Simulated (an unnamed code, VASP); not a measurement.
TaTe: VASP beside the unnamed code

POSCAR

```
TaTe
1.0
    3.3502726546      0.0000000000      0.0000000000
    0.0000000000      3.3502726546      0.0000000000
    0.0000000000      0.0000000000      3.3502726546
Ta Te
1 1
Direct
    0.5000000000      0.5000000000      0.5000000000
    0.0000000000      0.0000000000      0.0000000000
```

File INCAR.step1:

```
PREC = Accurate ; ENCUT = 520
EDIFF = 1E-5 ; ISMEAR = -1
SIGMA = 0.05 ; LREAL = F
LASPH = T ; NELM = 100
ALGO = Normal ; ISIF = 2
LWAVE = T ; NBANDS = 16
GGA = PE
```

INCAR.step2

```
PREC = Accurate ; ENCUT = 520
EDIFF = 1E-6 ; ISMEAR = -1
SIGMA = 0.05 ; LREAL = F
LASPH = T ; NELM = 100
ALGO = Normal ; ISIF = 2
LWAVE = F ; LCHARG = T
GGA = PE ; LHFCALC = T
HFSCREEN = 0.2079 ; PRECFOCK = Normal
LELF = T ; LVHAR = T
NBANDS = 16 ; ISTART = 1
```

KPOINTS

```
regular mesh
0
Gamma
  4 4 4
```

The input input.yaml:

```yaml
crystal:
  lattice:
    - [3.3502726546, 0.0, 0.0]
    - [0.0, 3.3502726546, 0.0]
    - [0.0, 0.0, 3.3502726546]
  atoms:
    - { symbol: Ta, position: [0.5, 0.5, 0.5] }
    - { symbol: Te, position: [0.0, 0.0, 0.0] }
hamiltonian:
  xc: hse06
  pseudopotentials: { kind: paw }
kpoints:
  mp_grid: { grid: [4, 4, 4] }
scf:
  occupations: { method: fermi_dirac, width: 0.05 }
output:
  forces: true
  stress: true
  eigenvalues: true
```

Alike in both runs: task single point; functional HSE06; k mesh 4 × 4 × 4; occupations fermi-dirac, width 0.05 eV; no spin polarisation.

```csv
,VASP,unnamed code
version,VASP 6.6.1,unnamed code
potentials or method,"VASP PAW PBE potentials, release 64 (Ta_pv, Te)",unnamed-code PAW
plane-wave cutoff (eV),520,420
valence electrons in the cell,17,29
```

VASP gave:

```
gap on the k mesh at the Fermi level (eV) : none
pressure (GPa)                            : 4.4
```

Which values does the unnamed code return?

gap on the k mesh at the Fermi level (eV): none; pressure (GPa): 5.5.

A gap of «none» marks a metal or a gap that the smearing closes. VASP's potentials hold 17 valence electrons a cell and the unnamed code's 29, so a difference there can come from the potentials and not from the codes.

The k mesh is coarse, so the values compare programs but aren't converged. Neither program's run includes spin-orbit coupling.

Time and hardware:

- unnamed code: 10 s of wall time on 2 threads of an Intel Xeon at 2.7 GHz, started by `dft run input.yaml --threads 2 --pin off --max-ram 5632MiB --backend cpu --events-out ev --progress --plain --runs-dir out`.

Each time is that of a single run on a host shared with other jobs, which can slow it. A run may also have computed things that aren't shown. The unnamed code was a development build.
